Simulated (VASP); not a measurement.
# ZrTe3Pd (P4/mmm) in VASP: single point with PBE

Aim: the single point of ZrTe3Pd with PBE.

Program: VASP 6.6.1. These are calculated values, not measurements. Logs are shortened: lines on timing, memory, paths and dates and some standing lists are left out, and cuts for length are marked.

## 1. The cell of the first run

Symmetry: P4/mmm, No. 123, tetragonal system. Conventional cell: a = 5.212 Å, b = 5.212 Å, c = 5.225 Å, α = 90.00°, β = 90.00°, γ = 90.00°. Zr (site symmetry 4/mmm) has 12 Te at 3.69 Å and 8 Pd at 4.52 Å within 4.8 Å. Within 3.4 Å of Te (site symmetry mmm) lie 2 Pd at 2.61 Å. Te (site symmetry 4/mmm) has 2 Pd at 2.61 Å within 3.4 Å. Pd (site symmetry 4/mmm) has 6 Te at 2.61 Å within 3.4 Å.

The cell was generated, and may not be a known phase.

## 2. Single point, PBE

INCAR

```
  PREC = Accurate
  ENCUT = 500
  EDIFF = 1E-6
  ISMEAR = 0
  SIGMA = 0.2
  LREAL = False
  LASPH = True
  NELM = 120
  ALGO = Normal
  ISIF = 2
  LWAVE = False
  LCHARG = True
  GGA = PE
  LELF = True
  LVHAR = True
  NBANDS = 28
  GGA_COMPAT = False
```

KPOINTS

```
Automatic mesh
0
Gamma
  3 3 3
```

POSCAR

```
ZrTe3Pd
1.0
    5.2116117141      0.0000000000      0.0000000000
    0.0000000000      5.2116117141      0.0000000000
    0.0000000000      0.0000000000      5.2254676964
Zr Te Pd
1 3 1
Direct
    0.5000000000      0.5000000000      0.5000000000
    0.0000000000      0.5000000000      0.0000000000
    0.5000000000      0.0000000000      0.0000000000
    0.0000000000      0.0000000000      0.5000000000
    0.0000000000      0.0000000000      0.0000000000
```

Potentials or basis: VASP PAW PBE potentials, release 64 (Zr_sv, Te, Pd).

Run with:

```
> cat potpaw_PBE.64/Zr_sv/POTCAR potpaw_PBE.64/Te/POTCAR potpaw_PBE.64/Pd/POTCAR > POTCAR
> mpirun -np 1 vasp_std > vasp.out
```

OUTCAR:

```text
PREC = Accurate
   ENCUT = 500
   EDIFF = 1E-6
   ISMEAR = 0
   LREAL = False
   LASPH = True
   NELM = 120
   ISIF = 2
   GGA = PE

 ion  position               nearest neighbor table
   1  0.500  0.500  0.500-   4 3.69   4 3.69   4 3.69   4 3.69   3 3.69   3 3.69   3 3.69   3 3.69
                             2 3.69   2 3.69   2 3.69   2 3.69
   2  0.000  0.500  0.000-   5 2.61   5 2.61   1 3.69   1 3.69   1 3.69   1 3.69
   3  0.500  0.000  0.000-   5 2.61   5 2.61   1 3.69   1 3.69   1 3.69   1 3.69
   4  0.000  0.000  0.500-   5 2.61   5 2.61   1 3.69   1 3.69   1 3.69   1 3.69
   5  0.000  0.000  0.000-   2 2.61   3 2.61   2 2.61   3 2.61   4 2.61   4 2.61

  LATTYP: Found a simple tetragonal cell.
 ALAT       =     5.2116117141
 C/A-ratio  =     1.0026586751

  Lattice vectors:

 A1 = (   5.2116117141,   0.0000000000,   0.0000000000)
 A2 = (   0.0000000000,   5.2116117141,   0.0000000000)
 A3 = (   0.0000000000,   0.0000000000,   5.2254676964)

Analysis of symmetry for initial positions (statically):
=====================================================================
 Subroutine PRICEL returns:
 Original cell was already a primitive cell.

 Routine SETGRP: Setting up the symmetry group for a
 simple tetragonal supercell.

 Subroutine GETGRP returns: Found 16 space group operations
 (whereof 16 operations were pure point group operations)
 out of a pool of 16 trial point group operations.

The static configuration has the point symmetry D_4h.

Analysis of symmetry for dynamics (positions and initial velocities):
=====================================================================
 Subroutine PRICEL returns:
 Original cell was already a primitive cell.

 Routine SETGRP: Setting up the symmetry group for a
 simple tetragonal supercell.

 Subroutine GETGRP returns: Found 16 space group operations
 (whereof 16 operations were pure point group operations)
 out of a pool of 16 trial point group operations.

The dynamic configuration has the point symmetry D_4h.

 Subroutine INISYM returns: Found 16 space group operations
 (whereof 16 operations are pure point group operations),
 and found     1 'primitive' translations

----------------------------------------------------------------------------------------

                                     Primitive cell

  volume of cell :     141.9284

  direct lattice vectors                    reciprocal lattice vectors
     5.211611714  0.000000000  0.000000000     0.191879222  0.000000000  0.000000000
     0.000000000  5.211611714  0.000000000     0.000000000  0.191879222  0.000000000
[... 77 lines left out ...]
   NFREE  =      0    steps in history (QN), initial steepest desc. (CG)
   ISIF   =      2    stress and relaxation
   ISYM   =      2    0-nonsym 1-usesym 2-fastsym
   POTIM  = 0.5000    time-step for ionic-motion
   TEBEG  =    0.0;   TEEND  =   0.0 temperature during run
   PSTRESS=    0.0 pullay stress
   NELECT =      40.0000    total number of electrons
   NUPDOWN=      -1.0000    fix difference up-down
   EMIN   =  10.00;   EMAX   =-10.00  energy-range for DOS
   EFERMI =   0.00;   METHOD = LEGACY
   ISMEAR =     0;   SIGMA  =   0.20  broadening in eV -4-tet -1-fermi 0-gaus
   EFERMI_NEDOS =   21; number of points for ismear=-14 and -15
   IALGO  =     38    algorithm
   IMIX   =      4    mixing-type and parameters
     AMIX     =   0.40;   BMIX     =  1.00
     AMIX_MAG =   1.60;   BMIX_MAG =  1.00
  volume/ion in A,a.u.               =      28.39       191.56
  Fermi-wavevector in a.u.,A,eV,Ry     =   1.073343  2.028324 15.674790  1.152065
  Thomas-Fermi vector in A             =   2.209139
   LORBIT       =      0    0 simple, 1 ext, 2 COOP (PROOUT), +10 PAW based schemes
   GGA     = PE    functional components
   LHFCALC =     F    Hartree Fock is set to
   AEXX    =    0.0000 exact exchange contribution
   IVDW    =     0    specifies the selected vdW correction
   LEPSILON=     F    determine dielectric tensor
   LRPA    =     F    only Hartree local field effects (RPA)
 non-spin polarized calculation
 Gauss-broadening in eV      SIGMA  =   0.20
  energy-cutoff  :      500.00
  volume of cell :      141.93
 maximum number of plane-waves:      3695
 NGX is ok and might be reduce to    40

 number of electron      40.0000006 magnetization

 Free energy of the ion-electron system (eV)
  ---------------------------------------------------
  ext. energy  EPLUGINS =         0.00000000
  ---------------------------------------------------
  free energy    TOTEN  =       -22.18232387 eV

  energy without entropy =      -22.06621845  energy(sigma->0) =      -22.12427116

 E-fermi :   7.0412     XC(G=0):  -9.8757

 val. band max:        6.9956849209   @ k =   0.0000   0.0000   0.0000
 cond. band min:       7.0932381844   @ k =   0.0000   0.0000   0.3333
 fundamental gap:      0.0975532635
 Fermi energy:         7.0411795188

 k-point     1 :       0.0000    0.0000    0.0000
  band No.  band energies     occupation
      1     -43.7799      2.00000
      2     -21.6961      2.00000
      3     -21.6961      2.00000
      4     -21.6955      2.00000
      5      -5.6733      2.00000
      6      -3.6588      2.00000
[... 175 lines left out ...]
     27       9.2139      0.00000
     28      11.5728      0.00000

------------------------ aborting loop because EDIFF is reached ----------------------------------------

  FORCE on cell =-STRESS in cart. coord.  units (eV):
  Direction    XX          YY          ZZ          XY          YZ          ZX
  --------------------------------------------------------------------------------------
  -------------------------------------------------------------------------------------
  Total       -0.0954534     -0.0954534     -0.3610319      0.0000000      0.0000000      0.0000000
  in kB       -1.0775378     -1.0775378     -4.0755558      0.0000000      0.0000000      0.0000000
  external PRESSURE =      -2.0768771 kB  Pullay stress =       0.0000000 kB

 VOLUME and BASIS-vectors are now :
 -----------------------------------------------------------------------------
  energy-cutoff  :      500.00
  volume of cell :      141.93
      direct lattice vectors                 reciprocal lattice vectors
     5.211611714  0.000000000  0.000000000     0.191879222  0.000000000  0.000000000
     0.000000000  5.211611714  0.000000000     0.000000000  0.191879222  0.000000000
     0.000000000  0.000000000  5.225467696     0.000000000  0.000000000  0.191370430

 POSITION                                       TOTAL-FORCE (eV/Angst)
 -----------------------------------------------------------------------------------
      2.60581      2.60581      2.61273         0.000000      0.000000      0.000000
      0.00000      2.60581      0.00000         0.000000      0.000000      0.000000
      2.60581      0.00000      0.00000         0.000000      0.000000      0.000000
      0.00000      0.00000      2.61273         0.000000      0.000000      0.000000
      0.00000      0.00000      0.00000         0.000000      0.000000      0.000000
 -----------------------------------------------------------------------------------
    total drift:                                0.000000      0.000000     -0.000000

  FREE ENERGIE OF THE ION-ELECTRON SYSTEM (eV)
  ---------------------------------------------------
  free  energy   TOTEN  =       -22.1823238660 eV

  energy  without entropy=      -22.0662184501  energy(sigma->0) =      -22.12427116
```

Run time: 46 s. Hardware: 1 thread of Intel Xeon 8481C, shared host; peak memory 0.25 GiB.

Results:

| Quantity | Value |
| --- | --- |
| Free energy | -22.1823 eV |
| Pressure | -0.2 GPa |
| Band gap on the k mesh | zero (bands 20 and 21 overlap by 0.66 eV) |

Stress tensor (GPa, compression positive):
```
-0.11  0.00  0.00
 0.00 -0.11  0.00
 0.00  0.00 -0.41
```

Caveat: the k points lie up to 0.40 Å⁻¹ apart, too coarse for converged energies and pressures of a metal; spin-orbit coupling is left out, which moves the levels of the heavy elements.

The gap in the log of VASP goes by the Fermi energy; the results here count the filled bands.